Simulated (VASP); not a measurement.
# Ta (Pm-3m) in VASP: single point with PBE

Aim: the single point of Ta with PBE.

Program: VASP 6.6.1. These are calculated values, not measurements. Logs are shortened: lines on timing, memory, paths and dates and some standing lists are left out, and cuts for length are marked.

## Step 1: The cell of the first run

Symmetry: Pm-3m, No. 221, cubic system. The conventional cell has a = 2.744 Å, b = 2.744 Å, c = 2.744 Å, α = 90.00°, β = 90.00°, γ = 90.00°. Ta (site symmetry m-3m) has 6 Ta at 2.74 Å within 3.6 Å.

This isn't the form of Ta at room conditions, which is bcc.

## Step 2: Single point, PBE

Input file INCAR:

```
PREC = Accurate
ENCUT = 500
EDIFF = 1E-6
ISMEAR = -1
SIGMA = 0.1
LREAL = F
LASPH = T
NELM = 120
ALGO = Normal
ISIF = 2
LWAVE = F
LCHARG = F
GGA = PE
NBANDS = 12
GGA_COMPAT = F
```

Input file KPOINTS:

```
Automatic mesh
0
Gamma
  17 17 17
```

Input file POSCAR:

```
Ta
1.0
    2.7435231504      0.0000000000      0.0000000000
    0.0000000000      2.7435231504      0.0000000000
    0.0000000000      0.0000000000      2.7435231504
Ta
1
Direct
    0.0000000000      0.0000000000      0.0000000000
```

Potentials or basis: VASP PAW PBE potentials, release 64 (Ta_pv).

On the command line:

```
$ cat potpaw_PBE.64/Ta_pv/POTCAR > POTCAR
$ mpirun -np 1 vasp_std > vasp.out
```

OUTCAR:

```text
PREC = Accurate
   ENCUT = 500
   EDIFF = 1E-6
   ISMEAR = -1
   LREAL = F
   LASPH = T
   NELM = 120
   ISIF = 2
   GGA = PE

 ion  position               nearest neighbor table
   1  0.000  0.000  0.000-

  LATTYP: Found a simple cubic cell.
 ALAT       =     2.7435231504

  Lattice vectors:

 A1 = (   2.7435231504,   0.0000000000,   0.0000000000)
 A2 = (   0.0000000000,   2.7435231504,   0.0000000000)
 A3 = (   0.0000000000,   0.0000000000,   2.7435231504)

Analysis of symmetry for initial positions (statically):
=====================================================================
 Subroutine PRICEL returns:
 Original cell was already a primitive cell.

 Routine SETGRP: Setting up the symmetry group for a
 simple cubic supercell.

 Subroutine GETGRP returns: Found 48 space group operations
 (whereof 48 operations were pure point group operations)
 out of a pool of 48 trial point group operations.

The static configuration has the point symmetry O_h .

Analysis of symmetry for dynamics (positions and initial velocities):
=====================================================================
 Subroutine PRICEL returns:
 Original cell was already a primitive cell.

 Routine SETGRP: Setting up the symmetry group for a
 simple cubic supercell.

 Subroutine GETGRP returns: Found 48 space group operations
 (whereof 48 operations were pure point group operations)
 out of a pool of 48 trial point group operations.

The dynamic configuration has the point symmetry O_h .

 Subroutine INISYM returns: Found 48 space group operations
 (whereof 48 operations are pure point group operations),
 and found     1 'primitive' translations

----------------------------------------------------------------------------------------

                                     Primitive cell

  volume of cell :      20.6503

  direct lattice vectors                    reciprocal lattice vectors
     2.743523150  0.000000000  0.000000000     0.364494828  0.000000000  0.000000000
     0.000000000  2.743523150  0.000000000     0.000000000  0.364494828  0.000000000
     0.000000000  0.000000000  2.743523150     0.000000000  0.000000000  0.364494828

  length of vectors
     2.743523150  2.743523150  2.743523150     0.364494828  0.364494828  0.364494828

  position of ions in fractional coordinates (direct lattice)
     0.000000000  0.000000000  0.000000000

  ion indices of the primitive-cell ions
   primitive index   ion index
                 1           1

----------------------------------------------------------------------------------------

 KPOINTS: Automatic mesh

Automatic generation of k-mesh.
 Grid dimensions read from file:
 generate k-points for:   17   17   17

 Generating k-lattice:

  Cartesian coordinates                     Fractional coordinates (reciprocal lattice)
     0.021440872  0.000000000  0.000000000     0.058823529  0.000000000  0.000000000
     0.000000000  0.021440872  0.000000000     0.000000000  0.058823529  0.000000000
     0.000000000  0.000000000  0.021440872     0.000000000  0.000000000  0.058823529

  Length of vectors
     0.021440872  0.021440872  0.021440872

  Shift w.r.t. Gamma in fractional coordinates (k-lattice)
     0.000000000  0.000000000  0.000000000

 Subroutine IBZKPT returns following result:
 ===========================================

 Found    165 irreducible k-points:

 Following reciprocal coordinates:
            Coordinates               Weight
  0.000000  0.000000  0.000000      1.000000
  0.058824  0.000000  0.000000      6.000000
  0.117647  0.000000  0.000000      6.000000
  0.176471  0.000000  0.000000      6.000000
  0.235294  0.000000  0.000000      6.000000
  0.294118  0.000000  0.000000      6.000000
[... 16 lines left out ...]
  0.411765  0.117647  0.000000     24.000000
  0.470588  0.117647  0.000000     24.000000
 [... further k-points ...]
   k-points           NKPTS =    165   k-points in BZ     NKDIM =    165   number of bands    NBANDS=     12
   number of dos      NEDOS =    301   number of ions     NIONS =      1
   total plane-waves  NPLWV =   8000
   dimension x,y,z NGX =    20 NGY =   20 NGZ =   20
   dimension x,y,z NGXF=    40 NGYF=   40 NGZF=   40
   ions per type =               1
   NGX,Y,Z   is equivalent  to a cutoff of  12.12, 12.12, 12.12 a.u.
   NGXF,Y,Z  is equivalent  to a cutoff of  24.24, 24.24, 24.24 a.u.
 SYSTEM =  unknown system
   PREC   = accura    normal or accurate (medium, high low for compatibility)
   ISTART =      0    job   : 0-new  1-cont  2-samecut
   ICHARG =      2    charge: 1-file 2-atom 10-const
   ISPIN  =      1    spin polarized calculation?
   LNONCOLLINEAR =      F non collinear calculations
   LSORBIT =      F    spin-orbit coupling
   LASPH  =      T    aspherical Exc in radial PAW
   ENCUT  =  500.0 eV  36.75 Ry    6.06 a.u.   5.00  5.00  5.00*2*pi/ulx,y,z
   NELM   =    120;   NELMIN=  2; NELMDL= -5     # of ELM steps
   EDIFF  = 0.1E-05   stopping-criterion for ELM
   LREAL  =      F    real-space projection
[... 7 lines left out ...]
   TEBEG  =    0.0;   TEEND  =   0.0 temperature during run
   PSTRESS=    0.0 pullay stress
   NELECT =      11.0000    total number of electrons
   NUPDOWN=      -1.0000    fix difference up-down
   EMIN   =  10.00;   EMAX   =-10.00  energy-range for DOS
   EFERMI =   0.00;   METHOD = LEGACY
   ISMEAR =    -1;   SIGMA  =   0.10  broadening in eV -4-tet -1-fermi 0-gaus
   EFERMI_NEDOS =   21; number of points for ismear=-14 and -15
   IALGO  =     38    algorithm
   IMIX   =      4    mixing-type and parameters
     AMIX     =   0.40;   BMIX     =  1.00
     AMIX_MAG =   1.60;   BMIX_MAG =  1.00
  volume/ion in A,a.u.               =      20.65       139.35
  Fermi-wavevector in a.u.,A,eV,Ry     =   1.327080  2.507818 23.961782  1.761141
  Thomas-Fermi vector in A             =   2.456419
   LORBIT       =      0    0 simple, 1 ext, 2 COOP (PROOUT), +10 PAW based schemes
   GGA     = PE    functional components
   LHFCALC =     F    Hartree Fock is set to
   AEXX    =    0.0000 exact exchange contribution
   IVDW    =     0    specifies the selected vdW correction
   LEPSILON=     F    determine dielectric tensor
   LRPA    =     F    only Hartree local field effects (RPA)
 non-spin polarized calculation
  energy-cutoff  :      500.00
  volume of cell :       20.65
 maximum number of plane-waves:       540
   NGX = 11   NGY = 11   NGZ = 11

 number of electron      11.0000007 magnetization

 Free energy of the ion-electron system (eV)
  ---------------------------------------------------
  ext. energy  EPLUGINS =         0.00000000
  ---------------------------------------------------
  free energy    TOTEN  =       -10.71859442 eV

  energy without entropy =      -10.68828131  energy(sigma->0) =      -10.70343787

 E-fermi :   4.4496     XC(G=0): -11.8144

 val. band max:        4.4487251867   @ k =   0.2353   0.2353   0.0000
 cond. band min:       4.4514164545   @ k =   0.4118   0.2941   0.2353
 fundamental gap:      0.0026912678
 Fermi energy:         4.4495695997

 k-point     1 :       0.0000    0.0000    0.0000
  band No.  band energies     occupation
      1     -28.9732      2.00000
      2     -28.9732      2.00000
      3     -28.9732      2.00000
      4      -2.7961      2.00000
      5       1.8690      2.00000
      6       1.8690      2.00000
      7      10.5651      0.00000
      8      10.5651      0.00000
      9      10.5651      0.00000
     10      18.9258      0.00000
     11      18.9258      0.00000
     12      18.9258      0.00000

 k-point     2 :       0.0588    0.0000    0.0000
  band No.  band energies     occupation
      1     -29.0160      2.00000
      2     -28.9697      2.00000
      3     -28.9697      2.00000
      4      -2.6911      2.00000
      5       1.8976      2.00000
      6       1.9751      2.00000
      7      10.3703      0.00000
      8      10.3703      0.00000
      9      10.5780      0.00000
     10      18.3224      0.00000
     11      18.8202      0.00000
     12      19.1732      0.00000

 k-point     3 :       0.1176    0.0000    0.0000
  band No.  band energies     occupation
      1     -29.1372      2.00000
      2     -28.9595      2.00000
      3     -28.9595      2.00000
      4      -2.3908      2.00000
      5       1.9805      2.00000
      6       2.2865      2.00000
      7       9.8646      0.00000
      8       9.8646      0.00000
      9      10.6151      0.00000
     10      17.0790      0.00000
     11      18.8194      0.00000
     12      19.8314      0.00000

 k-point     4 :       0.1765    0.0000    0.0000
  band No.  band energies     occupation
      1     -29.3170      2.00000
      2     -28.9440      2.00000
      3     -28.9440      2.00000
      4      -1.9353      2.00000
      5       2.1098      2.00000
      6       2.7752      2.00000
      7       9.2045      0.00000
      8       9.2045      0.00000
      9      10.6720      0.00000
     10      15.7731      0.00000
     11      18.8194      0.00000
     12      20.7306      0.00000

 k-point     5 :       0.2353    0.0000    0.0000
  band No.  band energies     occupation
      1     -29.5280      2.00000
      2     -28.9253      2.00000
      3     -28.9253      2.00000
      4      -1.3774      2.00000
      5       2.2720      2.00000
      6       3.3710      1.99996
      7       8.5231      0.00000
      8       8.5231      0.00000
      9      10.7415      0.00000
     10      14.6721      0.00000
     11      18.8193      0.00000
     12      21.5454      0.00000

 k-point     6 :       0.2941    0.0000    0.0000
  band No.  band energies     occupation
      1     -29.7401      2.00000
      2     -28.9059      2.00000
      3     -28.9059      2.00000
      4      -0.7717      2.00000
      5       2.4480      2.00000
      6       3.9436      1.98738
      7       7.9071      0.00000
      8       7.9071      0.00000
      9      10.8146      0.00000
     10      13.9530      0.00000
     11      18.8195      0.00000
     12      20.3812      0.00000

 k-point     7 :       0.3529    0.0000    0.0000
  band No.  band energies     occupation
      1     -29.9258      2.00000
      2     -28.8884      2.00000
      3     -28.8884      2.00000
      4      -0.1758      2.00000
      5       2.6140      2.00000
      6       4.3306      1.53325
      7       7.4098      0.00000
      8       7.4098      0.00000
      9      10.8813      0.00000
     10      13.7454      0.00000
     11      18.8195      0.00000
     12      19.4658      0.00000

 k-point     8 :       0.4118    0.0000    0.0000
  band No.  band energies     occupation
      1     -30.0625      2.00000
      2     -28.8751      2.00000
      3     -28.8751      2.00000
      4       0.3338      2.00000
      5       2.7444      2.00000
      6       4.4594      0.95079
      7       7.0632      0.00000
      8       7.0632      0.00000
      9      10.9322      0.00000
     10      14.0063      0.00000
     11      18.8199      0.00000
     12      18.8325      0.00000
[... 166 lines left out ...]
 k-point    20 :       0.2353    0.1176    0.0000
  band No.  band energies     occupation
      1     -29.5112      2.00000
      2     -29.0853      2.00000
      3     -28.9119      2.00000
      4      -0.9773      2.00000
      5       2.5893      2.00000
      6       3.5587      1.99973
      7       7.7319      0.00000
      8       8.5864      0.00000
      9      10.1256      0.00000
     10      15.4466      0.00000
     11      18.8139      0.00000
     12      19.5102      0.00000

 k-point    21 :       0.2941    0.1176    0.0000
  band No.  band energies     occupation
      1     -29.7219      2.00000
      2     -29.0645      2.00000
      3     -28.8926      2.00000
      4      -0.3765      2.00000
      5       2.7727      2.00000
      6       4.0163      1.97407
      7       7.3022      0.00000
      8       7.9847      0.00000
      9      10.2085      0.00000
     10      14.5936      0.00000
     11      18.8168      0.00000
     12      20.1427      0.00000

 k-point    22 :       0.3529    0.1176    0.0000
  band No.  band energies     occupation
      1     -29.9065      2.00000
      2     -29.0456      2.00000
      3     -28.8752      2.00000
      4       0.2230      2.00000
      5       2.9494      2.00000
      6       4.1230      1.92644
      7       7.2219      0.00000
      8       7.4953      0.00000
      9      10.2868      0.00000
     10      14.1666      0.00000
     11      18.8177      0.00000
     12      20.0437      0.00000

 k-point    23 :       0.4118    0.1176    0.0000
  band No.  band energies     occupation
      1     -30.0425      2.00000
      2     -29.0314      2.00000
      3     -28.8620      2.00000
      4       0.7562      2.00000
      5       3.1019      2.00000
      6       3.9052      1.99139
      7       7.1531      0.00000
      8       7.3438      0.00000
      9      10.3474      0.00000
     10      14.1828      0.00000
     11      18.8182      0.00000
     12      19.5493      0.00000

 k-point    24 :       0.4706    0.1176    0.0000
  band No.  band energies     occupation
      1     -30.1144      2.00000
      2     -29.0238      2.00000
      3     -28.8550      2.00000
      4       1.1029      2.00000
      5       3.2175      1.99999
      6       3.6381      1.99940
      7       6.9774      0.00000
      8       7.4349      0.00000
      9      10.3803      0.00000
     10      14.3902      0.00000
     11      18.8185      0.00000
     12      19.2601      0.00000

 [... further k-points ...]

------------------------ aborting loop because EDIFF is reached ----------------------------------------

  FORCE on cell =-STRESS in cart. coord.  units (eV):
  Direction    XX          YY          ZZ          XY          YZ          ZX
  --------------------------------------------------------------------------------------
  -------------------------------------------------------------------------------------
  Total        0.0093351      0.0093351      0.0093351      0.0000000     -0.0000000      0.0000000
  in kB        0.7242787      0.7242787      0.7242787      0.0000000     -0.0000000      0.0000000
  external PRESSURE =       0.7242787 kB  Pullay stress =       0.0000000 kB

 VOLUME and BASIS-vectors are now :
 -----------------------------------------------------------------------------
  energy-cutoff  :      500.00
  volume of cell :       20.65
      direct lattice vectors                 reciprocal lattice vectors
     2.743523150  0.000000000  0.000000000     0.364494828  0.000000000  0.000000000
     0.000000000  2.743523150  0.000000000     0.000000000  0.364494828  0.000000000
     0.000000000  0.000000000  2.743523150     0.000000000  0.000000000  0.364494828

 POSITION                                       TOTAL-FORCE (eV/Angst)
 -----------------------------------------------------------------------------------
      0.00000      0.00000      0.00000         0.000000      0.000000      0.000000
 -----------------------------------------------------------------------------------
    total drift:                                0.000000      0.000000      0.000000

  FREE ENERGIE OF THE ION-ELECTRON SYSTEM (eV)
  ---------------------------------------------------
  free  energy   TOTEN  =       -10.7185944244 eV

  energy  without entropy=      -10.6882813094  energy(sigma->0) =      -10.70343787
```

Wall time 18 s (1 thread of Intel Xeon 8481C, shared host); peak memory 0.15 GiB.

What came out:

| Item | Value |
| --- | --- |
| Free energy | -10.7186 eV |
| Pressure | 0.1 GPa |
| Band gap on the k mesh | zero (an odd number of electrons rules out a gap without spin polarisation) |

Levels at points of the mesh, in eV from the Fermi level:
| k point | band 2 | band 3 | band 4 | band 5 | band 6 | band 7 | band 8 | band 9 | band 10 | band 11 |
| --- | --- | --- | --- | --- | --- | --- | --- | --- | --- | --- |
| (0.00, 0.00, 0.00) | -33.42 | -33.42 | -7.25 | -2.58 | -2.58 | 6.12 | 6.12 | 6.12 | 14.48 | 14.48 |

Caveat: spin-orbit coupling is left out, which moves the levels of the heavy elements.
